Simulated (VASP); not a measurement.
# Al in VASP: further runs

Runs on Al. Level: PBE. Tasks: single point.

Program: VASP 6.6.1. These are calculated values, not measurements. Logs are shortened: lines on timing, memory, paths and dates and some standing lists are left out, and cuts for length are marked.

**1. The cell of the first run**

The cell holds a slab with vacuum, 9 atoms: a = 2.854 Å, b = 2.854 Å, c = 33.766 Å, α = 90.00°, β = 90.00°, γ = 120.00°.

**2. Single point, PBE**

INCAR reads:

```
SYSTEM = Al
ALGO = Normal
DIPOL = 0.5 0.5 0.500
EDIFF = 1E-6
ENCUT = 520
GGA = PE
IDIPOL = 3
ISIF = 2
ISMEAR = 0
LASPH = .True.
LCHARG = .False.
LDIPOL = .True.
LREAL = .False.
LWAVE = .False.
NBANDS = 24
NELM = 80
PREC = Accurate
SIGMA = 0.1
```

KPOINTS reads:

```
k-points
0
Gamma
  12 12 1
  0 0 0
```

POSCAR reads:

```
Al
1.0
    2.8543223330      0.0000000000      0.0000000000
   -1.4271611665      2.4719156509      0.0000000000
    0.0000000000      0.0000000000     33.7663851706
Al
9
Direct
    0.3333333333      0.6666666667      0.2221143887
    0.0000000000      0.0000000000      0.2915857915
    0.6666666667      0.3333333333      0.3610571943
    0.0000000000      0.0000000000      0.4305285972
    0.3333333333      0.6666666667      0.5000000000
    0.0000000000      0.0000000000      0.5694714028
    0.6666666667      0.3333333333      0.6389428057
    0.0000000000      0.0000000000      0.7084142085
    0.3333333333      0.6666666667      0.7778856113
```

Potentials or basis: VASP PAW PBE potentials, release 64 (Al).

Run with:

```sh
$ cat potpaw_PBE.64/Al/POTCAR > POTCAR
$ mpirun -np 1 vasp_std > vasp.out
```

OUTCAR:

```text
SYSTEM = Al
   EDIFF = 1E-6
   ENCUT = 520
   GGA = PE
   ISIF = 2
   ISMEAR = 0
   LASPH = .True.
   LREAL = .False.
   NELM = 80
   PREC = Accurate

 ion  position               nearest neighbor table
   1  0.333  0.667  0.222-   2 2.87   2 2.87   2 2.87
   2  0.000  0.000  0.292-   1 2.87   3 2.87   1 2.87   3 2.87   1 2.87   3 2.87
   3  0.667  0.333  0.361-   2 2.87   2 2.87   2 2.87   4 2.87   4 2.87   4 2.87
   4  0.000  0.000  0.431-   5 2.87   5 2.87   5 2.87   3 2.87   3 2.87   3 2.87
   5  0.333  0.667  0.500-   4 2.87   6 2.87   4 2.87   6 2.87   4 2.87   6 2.87
   6  0.000  0.000  0.569-   5 2.87   5 2.87   5 2.87   7 2.87   7 2.87   7 2.87
   7  0.667  0.333  0.639-   8 2.87   8 2.87   8 2.87   6 2.87   6 2.87   6 2.87
   8  0.000  0.000  0.708-   9 2.87   7 2.87   9 2.87   7 2.87   9 2.87   7 2.87
   9  0.333  0.667  0.778-   8 2.87   8 2.87   8 2.87

  LATTYP: Found a hexagonal cell.
 ALAT       =     2.8543223330
 C/A-ratio  =    11.8299131041

  Lattice vectors:

 A1 = (   2.8543223330,   0.0000000000,   0.0000000000)
 A2 = (  -1.4271611665,   2.4719156509,   0.0000000000)
 A3 = (   0.0000000000,   0.0000000000,  33.7663851706)

Analysis of symmetry for initial positions (statically):
=====================================================================
 Subroutine PRICEL returns:
 Original cell was already a primitive cell.

 Routine SETGRP: Setting up the symmetry group for a
 hexagonal supercell.

 Subroutine GETGRP returns: Found 12 space group operations
 (whereof 12 operations were pure point group operations)
 out of a pool of 24 trial point group operations.

The static configuration has the point symmetry D_3h.

Analysis of symmetry for dynamics (positions and initial velocities):
=====================================================================
 Subroutine PRICEL returns:
 Original cell was already a primitive cell.

 Routine SETGRP: Setting up the symmetry group for a
 hexagonal supercell.

 Subroutine GETGRP returns: Found 12 space group operations
 (whereof 12 operations were pure point group operations)
 out of a pool of 24 trial point group operations.

The dynamic configuration has the point symmetry D_3h.

 Subroutine INISYM returns: Found 12 space group operations
 (whereof 12 operations are pure point group operations),
 and found     1 'primitive' translations

----------------------------------------------------------------------------------------

[... 115 lines left out ...]
   ISMEAR =     0;   SIGMA  =   0.10  broadening in eV -4-tet -1-fermi 0-gaus
   EFERMI_NEDOS =   21; number of points for ismear=-14 and -15
   IALGO  =     38    algorithm
   IMIX   =      4    mixing-type and parameters
     AMIX     =   0.40;   BMIX     =  1.00
     AMIX_MAG =   1.60;   BMIX_MAG =  1.00
  volume/ion in A,a.u.               =      26.47       178.64
  Fermi-wavevector in a.u.,A,eV,Ry     =   0.792238  1.497113  8.539575  0.627641
  Thomas-Fermi vector in A             =   1.897937
   LORBIT       =      0    0 simple, 1 ext, 2 COOP (PROOUT), +10 PAW based schemes
   GGA     = PE    functional components
   LHFCALC =     F    Hartree Fock is set to
   AEXX    =    0.0000 exact exchange contribution
   IVDW    =     0    specifies the selected vdW correction
   LEPSILON=     F    determine dielectric tensor
   LRPA    =     F    only Hartree local field effects (RPA)
 non-spin polarized calculation
 Gauss-broadening in eV      SIGMA  =   0.10
  energy-cutoff  :      520.00
  volume of cell :      238.24
 maximum number of plane-waves:      6451
 NGX is ok and might be reduce to    24

 dipolmoment           0.000000      0.000000      0.000000 electrons x Angstroem

 number of electron      27.0000000 magnetization

 dipolmoment           0.000000      0.000000     -0.000000 electrons x Angstroem

 Free energy of the ion-electron system (eV)
  ---------------------------------------------------
  ext. energy  EPLUGINS =         0.00000000
  ---------------------------------------------------
  free energy    TOTEN  =       -32.91753522 eV

  energy without entropy =      -32.89398412  energy(sigma->0) =      -32.90575967

 E-fermi :   3.4607     XC(G=0):  -6.9127

 val. band max:        3.4567521515   @ k =   0.1667   0.0833   0.0000
 cond. band min:       3.4810525726   @ k =   0.4167  -0.0000   0.0000
 fundamental gap:      0.0243004210
 Fermi energy:         3.4606673693

 k-point     1 :       0.0000    0.0000    0.0000
  band No.  band energies     occupation
      1      -7.5259      2.00000
      2      -7.2990      2.00000
      3      -6.9155      2.00000
      4      -6.3997      2.00000
      5      -5.7335      2.00000
      6      -4.9238      2.00000
[... 502 lines left out ...]
     23       4.9228      0.00000
     24       5.1414      0.00000

------------------------ aborting loop because EDIFF is reached ----------------------------------------

 vacuum level on the upper side and lower side of the slab       (xc-potential included)        -0.186        -0.186

  FORCE on cell =-STRESS in cart. coord.  units (eV):
  Direction    XX          YY          ZZ          XY          YZ          ZX
  --------------------------------------------------------------------------------------
  -------------------------------------------------------------------------------------
  Total       -1.1385801     -1.1385801      0.0157745      0.0000000      0.0000000      0.0000000
  in kB       -7.6568996     -7.6568996      0.1060827      0.0000000      0.0000000      0.0000000
  external PRESSURE =      -5.0692388 kB  Pullay stress =       0.0000000 kB

 VOLUME and BASIS-vectors are now :
 -----------------------------------------------------------------------------
  energy-cutoff  :      520.00
  volume of cell :      238.24
      direct lattice vectors                 reciprocal lattice vectors
     2.854322333  0.000000000  0.000000000     0.350345856  0.202272274  0.000000000
    -1.427161166  2.471915651  0.000000000     0.000000000  0.404544548  0.000000000
     0.000000000  0.000000000 33.766385171     0.000000000  0.000000000  0.029615252

 POSITION                                       TOTAL-FORCE (eV/Angst)
 -----------------------------------------------------------------------------------
     -0.00000      1.64794      7.50000         0.000000      0.000000     -0.046537
      0.00000      0.00000      9.84580        -0.000000      0.000000      0.065385
      1.42716      0.82397     12.19160         0.000000      0.000000     -0.045802
      0.00000      0.00000     14.53739        -0.000000     -0.000000      0.078776
     -0.00000      1.64794     16.88319         0.000000      0.000000      0.000000
      0.00000      0.00000     19.22899        -0.000000      0.000000     -0.078776
      1.42716      0.82397     21.57479         0.000000      0.000000      0.045802
      0.00000      0.00000     23.92059        -0.000000      0.000000     -0.065385
     -0.00000      1.64794     26.26639        -0.000000     -0.000000      0.046537
 -----------------------------------------------------------------------------------
    total drift:                               -0.000000      0.000000     -0.000000

  FREE ENERGIE OF THE ION-ELECTRON SYSTEM (eV)
  ---------------------------------------------------
  free  energy   TOTEN  =       -32.9175352195 eV

  energy  without entropy=      -32.8939841213  energy(sigma->0) =      -32.90575967

 vacuum level on the upper side and lower side of the slab         7.365         7.365
```

stdout:

```text
POSCAR found type information on POSCAR Al
 POSCAR found :  1 types and       9 ions
 scaLAPACK will be used
 LDA part: xc-table for (Slater+PW92), standard interpolation
 POSCAR, INCAR and KPOINTS ok, starting setup
 FFT: planning ... GRIDC
 FFT: planning ... GRID_SOFT
 FFT: planning ... GRID
 WAVECAR not read
 entering main loop
```

Wall time 9.4 min (1 thread of AMD EPYC, shared host); peak memory 0.35 GiB.

Results:

| Property | Result |
| --- | --- |
| Free energy | -32.9175 eV |
| Largest force | 0.079 eV/Å |
| Band gap on the k mesh | zero (an odd number of electrons rules out a gap without spin polarisation) |

Forces in eV/Å, atoms in the order of the input:
```
Al   0.000  0.000 -0.047
Al   0.000  0.000  0.065
Al   0.000  0.000 -0.046
Al   0.000  0.000  0.079
Al   0.000  0.000  0.000
Al   0.000  0.000 -0.079
Al   0.000  0.000  0.046
Al   0.000  0.000 -0.065
Al   0.000  0.000  0.047
```

**3. Single point, PBE**

INCAR reads:

```
PREC = Accurate
ENCUT = 520
EDIFF = 1E-7
ISMEAR = 0
SIGMA = 0.1
LREAL = False
LASPH = True
NELM = 60
ALGO = Normal
ISIF = 2
LWAVE = False
LCHARG = True
LDIPOL = True
IDIPOL = 3
DIPOL = 0.5 0.5 0.500
GGA = PE
LELF = True
LVHAR = True
LVACPOTAV = True
NBANDS = 24
```

KPOINTS reads:

```
Automatic mesh
0
Gamma
  12 12 1
```

POSCAR reads:

```
Al
1.0
    2.8543223330      0.0000000000      0.0000000000
   -1.4271611665      2.4719156509      0.0000000000
    0.0000000000      0.0000000000     33.7663851706
Al
9
Direct
    0.3333333333      0.6666666667      0.2218712538
    0.0000000000      0.0000000000      0.2921058853
    0.6666666667      0.3333333333      0.3613101024
    0.0000000000      0.0000000000      0.4312735838
    0.3333333333      0.6666666667      0.4999999925
    0.0000000000      0.0000000000      0.5687264156
    0.6666666667      0.3333333333      0.6386898991
    0.0000000000      0.0000000000      0.7078940927
    0.3333333333      0.6666666667      0.7781287748
```

Potentials or basis: VASP PAW PBE potentials, release 64 (Al).

Run with:

```sh
$ cat potpaw_PBE.64/Al/POTCAR > POTCAR
$ mpirun -np 1 vasp_std > vasp.out
```

It took 11 min on 1 thread of AMD EPYC, shared host; peak memory 0.36 GiB.

The run converged. Its results:

- Free energy: -32.9201 eV
- Largest force: 0.018 eV/Å
- Band gap on the k mesh: zero (an odd number of electrons rules out a gap without spin polarisation)

Forces on the atoms (eV/Å):
```
Al   0.000  0.000  0.012
Al   0.000  0.000 -0.018
Al   0.000  0.000  0.010
Al   0.000  0.000 -0.011
Al   0.000  0.000  0.000
Al   0.000  0.000  0.011
Al   0.000  0.000 -0.010
Al   0.000  0.000  0.018
Al   0.000  0.000 -0.012
```

Levels at points of the mesh, in eV from the Fermi level:
```tsv
k point	band 11	band 12	band 13	band 14	band 15	band 16
(0.00, 0.00, 0.00)	-2.53	-1.08	0.43	1.87	3.08	3.93
(0.50, 0.00, 0.00)	-2.60	-2.45	-1.87	-1.27	-0.57	-0.46
```

The gap in the log of VASP goes by the Fermi energy; the results here count the filled bands.